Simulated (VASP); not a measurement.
# Al2BN (P1) in VASP: further runs, part 2 of 2

VASP 6.6.1.

## (4) Relaxation of cell and atoms, PBE

File INCAR:

```
SYSTEM = Al2BN
ALGO = Normal
EDIFF = 1E-6
EDIFFG = -0.04
ENCUT = 600
GGA = PE
IBRION = 2
ISIF = 3
ISMEAR = 0
LASPH = .TRUE.
LCHARG = .FALSE.
LREAL = .FALSE.
LWAVE = .FALSE.
NELM = 80
NSW = 90
PREC = Accurate
SIGMA = 0.1
```

File KPOINTS:

```
k-points
0
G
  6 6 2
  0 0 0
```

File POSCAR:

```
Al2BN
1.0
    3.0457448639      0.0000000000      0.0000000000
   -0.6925984581      3.3225874554      0.0000000000
   -0.7130398713     -1.1573042006      8.8420544188
Al B N
4 2 2
Direct
    0.8565824371      0.1862466336      0.8274490212
    0.7720184852      0.4389496481      0.3564723453
    0.3146896801      0.5858568779      0.6088556953
    0.4503364996      0.6694276024      0.0425441422
    0.0416213085      0.1268040144      0.0885872170
    0.8614677614      0.0055286319      0.5294001319
    0.4638575839      0.5865832658      0.8193044096
    0.2394262441      0.4006033258      0.2273870374
```

Potentials or basis: VASP PAW PBE potentials, release 64 (Al, B, N).

Command:

```bash
$ cat potpaw_PBE.64/Al/POTCAR potpaw_PBE.64/B/POTCAR potpaw_PBE.64/N/POTCAR > POTCAR
$ mpirun -np 1 vasp_std > vasp.out
```

OUTCAR:

```text
SYSTEM = Al2BN
   EDIFF = 1E-6
   EDIFFG = -0.04
   ENCUT = 600
   GGA = PE
   IBRION = 2
   ISIF = 3
   ISMEAR = 0
   LASPH = .TRUE.
   LREAL = .FALSE.
   NELM = 80
   NSW = 90
   PREC = Accurate

 ion  position               nearest neighbor table
   1  0.857  0.186  0.827-   7 1.99   7 2.07   7 2.13   5 2.40   6 2.67   4 2.68   3 2.80   3 2.82
                             4 2.90   4 2.92   3 3.06   3 3.26
   2  0.772  0.439  0.356-   8 1.89   8 1.92   6 2.29   6 2.29   3 2.63   5 2.77   3 2.80   4 3.13

   3  0.315  0.586  0.609-   7 1.90   6 2.17   6 2.18   6 2.30   2 2.63   2 2.80   1 2.80   1 2.82
                             1 3.06   1 3.26
   4  0.450  0.669  0.043-   7 1.99   8 2.06   5 2.10   5 2.10   5 2.20   1 2.68   1 2.90   1 2.92
                             2 3.13
   5  0.042  0.127  0.089-   8 1.47   4 2.10   4 2.10   4 2.20   1 2.40   2 2.77
   6  0.861  0.006  0.529-   3 2.17   3 2.18   2 2.29   2 2.29   3 2.30   1 2.67
   7  0.464  0.587  0.819-   3 1.90   1 1.99   4 1.99   1 2.07   1 2.13
   8  0.239  0.401  0.227-   5 1.47   2 1.89   2 1.92   4 2.06

  LATTYP: Found a triclinic cell.
 ALAT       =     4.0714721423
 B/A-ratio  =     0.7480696803
 C/A-ratio  =     2.4345501854
 COS(alpha) =     0.0020622472
 COS(beta)  =     0.3700185212
 COS(gamma) =     0.5779595988

  Lattice vectors:

 A1 = (   2.3531464058,   3.3225874554,   0.0000000000)
 A2 = (   3.0457448639,   0.0000000000,   0.0000000000)
 A3 = (   0.0204414132,   4.4798916560,  -8.8420544188)

Analysis of symmetry for initial positions (statically):
=====================================================================
 Subroutine PRICEL returns:
 Original cell was already a primitive cell.

 Routine SETGRP: Setting up the symmetry group for a
 triclinic supercell.

 Subroutine GETGRP returns: Found  1 space group operations
 (whereof  1 operations were pure point group operations)
 out of a pool of  2 trial point group operations.

The static configuration has the point symmetry C_1 .

Analysis of symmetry for dynamics (positions and initial velocities):
[... 151 lines left out ...]
   IVDW    =     0    specifies the selected vdW correction
   LEPSILON=     F    determine dielectric tensor
   LRPA    =     F    only Hartree local field effects (RPA)
 conjugate gradient relaxation of ions
 non-spin polarized calculation
 Gauss-broadening in eV      SIGMA  =   0.10
  energy-cutoff  :      600.00
  volume of cell :       89.48
 maximum number of plane-waves:      3012
   NGX = 13   NGY = 13   NGZ = 35

--------------------------------------- Ionic step        1  -------------------------------------------

 number of electron      27.9999999 magnetization

 Free energy of the ion-electron system (eV)
  ---------------------------------------------------
  ext. energy  EPLUGINS =         0.00000000
  ---------------------------------------------------
  free energy    TOTEN  =       -46.30466620 eV

  energy without entropy =      -46.29508544  energy(sigma->0) =      -46.29987582

------------------------ aborting loop because EDIFF is reached ----------------------------------------

  FORCE on cell =-STRESS in cart. coord.  units (eV):
  Direction    XX          YY          ZZ          XY          YZ          ZX
  --------------------------------------------------------------------------------------
  -------------------------------------------------------------------------------------
  Total       -0.1660583      0.0443384      0.0253260     -0.0164397     -0.0013220      0.0106537
  in kB       -2.9733639      0.7939033      0.4534764     -0.2943615     -0.0236718      0.1907611
  external PRESSURE =      -0.5753281 kB  Pullay stress =       0.0000000 kB
[... 71 lines left out ...]
--------------------------------------- Ionic step        3  -------------------------------------------

 number of electron      27.9999999 magnetization

 Free energy of the ion-electron system (eV)
  ---------------------------------------------------
  ext. energy  EPLUGINS =         0.00000000
  ---------------------------------------------------
  free energy    TOTEN  =       -46.30482479 eV

  energy without entropy =      -46.29528568  energy(sigma->0) =      -46.30005524

 E-fermi :   7.8413     XC(G=0): -10.8210

 val. band max:        7.8065981325   @ k =   0.3333   0.1667   0.5000
 cond. band min:       7.8603273602   @ k =   0.1667  -0.0000   0.5000
 fundamental gap:      0.0537292277
 Fermi energy:         7.8412776397

 k-point     1 :       0.0000    0.0000    0.0000
  band No.  band energies     occupation
      1      -9.2551      2.00000
      2      -8.8593      2.00000
      3      -3.3688      2.00000
      4      -1.2257      2.00000
      5       0.1549      2.00000
      6       2.9122      2.00000
[... 505 lines left out ...]
      6       0.7341      2.00000
[... 11 lines left out ...]
     18      11.4307      0.00000
     19      12.2423      0.00000

 [... further k-points ...]

------------------------ aborting loop because EDIFF is reached ----------------------------------------

  FORCE on cell =-STRESS in cart. coord.  units (eV):
  Direction    XX          YY          ZZ          XY          YZ          ZX
  --------------------------------------------------------------------------------------
  -------------------------------------------------------------------------------------
  Total       -0.0872978      0.0237481     -0.0149072     -0.0212311     -0.0257640      0.0022023
  in kB       -1.5636152      0.4253591     -0.2670074     -0.3802755     -0.4614667      0.0394466
  external PRESSURE =      -0.4684212 kB  Pullay stress =       0.0000000 kB
[... 23 lines left out ...]
  FREE ENERGIE OF THE ION-ELECTRON SYSTEM (eV)
  ---------------------------------------------------
  free  energy   TOTEN  =       -46.3048247918 eV

  energy  without entropy=      -46.2952856819  energy(sigma->0) =      -46.30005524

 reached required accuracy - stopping structural energy minimisation
```

It took 3.4 min on 1 thread of Intel Xeon 8259CL, shared host; peak memory 0.25 GiB.

Results:

| Property | Result |
| --- | --- |
| Free energy | -46.3048 eV |
| Relaxed volume | 11.18 Å³/atom |
| Relaxed cell | a = 3.044 Å, b = 3.394 Å, c = 8.947 Å, α = 96.34°, β = 94.56°, γ = 101.77° |
| Space group after relaxing (to 0.1 Å) | P1 (No. 1) |
| Energy gained by relaxing | 0.0 meV/atom |
| Ionic steps | 3 |
| Pressure after relaxing | 0.0 GPa |
| Largest force after relaxing | 0.026 eV/Å |
| Band gap on the k mesh | zero (bands 14 and 15 overlap by 3.26 eV) |

Forces in eV/Å, atoms in the order of the input:
```
Al  -0.002 -0.003  0.006
Al   0.011  0.000 -0.007
Al   0.006 -0.008  0.006
Al  -0.005 -0.012  0.009
B    0.003  0.024  0.010
B   -0.003  0.004 -0.004
N   -0.008  0.011 -0.003
N   -0.002 -0.016 -0.017
```

Step by step:
| step | energy change (eV) | largest force (eV/Å) | pressure (GPa) | volume (Å³) |
| --- | --- | --- | --- | --- |
| 1 | 0.0000 | 0.0619 | -0.06 | 89.48 |
| 2 | -0.0001 | 0.0904 | -0.05 | 89.43 |
| 3 | -0.0002 | 0.0264 | -0.05 | 89.45 |

Final structure:
```
CELL_PARAMETERS angstrom
3.04406 -0.00017 0.00011
-0.69240 3.32311 -0.00004
-0.71227 -1.15747 8.84278
ATOMIC_POSITIONS crystal
Al 0.85655 0.18621 0.82746
Al 0.77204 0.43895 0.35644
Al 0.31474 0.58581 0.60886
Al 0.45044 0.66954 0.04254
B 0.04131 0.12653 0.08846
B 0.86143 0.00553 0.52937
N 0.46381 0.58670 0.81930
N 0.23967 0.40073 0.22756
```

Levels at points of the mesh, in eV from the Fermi level:
| k point | band 12 | band 13 | band 14 | band 15 | band 16 | band 17 |
| --- | --- | --- | --- | --- | --- | --- |
| (0.00, 0.00, 0.00) | -1.34 | -0.85 | 0.80 | 2.01 | 2.28 | 3.25 |
| (0.50, 0.00, 0.00) | -2.60 | -1.24 | -0.19 | 0.65 | 1.50 | 3.37 |
| (0.00, 0.50, 0.00) | -2.68 | -0.62 | 1.44 | 2.10 | 2.36 | 3.93 |
| (0.50, 0.50, 0.00) | -3.09 | -2.52 | -1.63 | -1.54 | -0.32 | 1.72 |
| (0.00, 0.00, 0.50) | -1.25 | -0.85 | 0.89 | 1.95 | 2.33 | 2.78 |
| (0.50, 0.00, 0.50) | -2.41 | -1.40 | -0.16 | 0.53 | 1.75 | 3.25 |
| (0.00, 0.50, 0.50) | -2.11 | -1.30 | 1.71 | 2.18 | 2.25 | 4.13 |
| (0.50, 0.50, 0.50) | -3.09 | -2.44 | -2.05 | -1.53 | -0.12 | 1.94 |
